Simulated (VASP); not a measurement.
C, 2 atoms in the cell. The cell holds a sheet with vacuum, 2 atoms: a = 2.455 Å, b = 2.455 Å, c = 23.800 Å, α = 90.00°, β = 90.00°, γ = 120.00°. 

```yaml
Program: VASP 6.6.1
Task: single point
Functional: r2SCAN
Dispersion: rVV10
Potentials_or_basis: VASP PAW PBE potentials, release 64 (C)
Cutoff: 580 eV
k_mesh: 18 × 18 × 1
Occupations: gaussian, width 0.03 eV
Spin: no spin polarisation
Dipole_correction: yes
Further_INCAR_settings: ALGO = Normal; EDIFF = 1e-06; NBANDS = 11
```

Potentials or basis: VASP PAW PBE potentials, release 64 (C).

Launch:

```sh
$ cat potpaw_PBE.64/C/POTCAR > POTCAR
$ cp INCAR.step1 INCAR
$ mpirun -np 1 vasp_std > vasp.out
$ cp INCAR.step2 INCAR
$ mpirun -np 1 vasp_std > vasp.out
```

Hardware: 1 thread of Intel(R) Xeon(R) Processor (Emerald Rapids), with other jobs on the host.

Q: How long does it take, and how much memory?

A: Run time: 8.5 min on 1 thread of Intel(R) Xeon(R) Processor (Emerald Rapids) (shared host), peak memory 0.57 GiB. Counts: k points 37.
